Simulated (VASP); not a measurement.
Here is a VASP 6.6.1 calculation.

File INCAR:

```
  PREC = Accurate
  ENCUT = 600
  EDIFF = 1E-6
  ISMEAR = 0
  SIGMA = 0.2
  LREAL = F
  LASPH = T
  NELM = 120
  ALGO = Normal
  ISIF = 2
  LWAVE = F
  LCHARG = F
  GGA = PE
  NBANDS = 16
  GGA_COMPAT = F
```

The input KPOINTS:

```
regular mesh
0
Gamma
  6 6 6
```

The input POSCAR:

```
ScF
1.0
    3.0536131763      0.0000000000      0.0000000000
    0.0000000000      3.0536131763      0.0000000000
    0.0000000000      0.0000000000      3.0536131763
Sc F
1 1
Direct
    0.5000000000      0.5000000000      0.5000000000
    0.0000000000      0.0000000000      0.0000000000
```

Potentials or basis: VASP PAW PBE potentials, release 64 (Sc_sv, F).

Launch:

```bash
$ cat potpaw_PBE.64/Sc_sv/POTCAR potpaw_PBE.64/F/POTCAR > POTCAR
$ mpirun -np 1 vasp_std > vasp.out
```

Q: What does it give for the pressure?

A: -0.2 GPa.

Q: Predict the band gap on the k mesh.

A: Zero (bands 9 and 10 overlap by 2.67 eV).

Timing: the PBE single point behind this (2 atoms in its input) took 9.1 s of wall time on one MPI rank of Intel Xeon Platinum 8488C (Sapphire Rapids). The host was shared, so the time is rough.
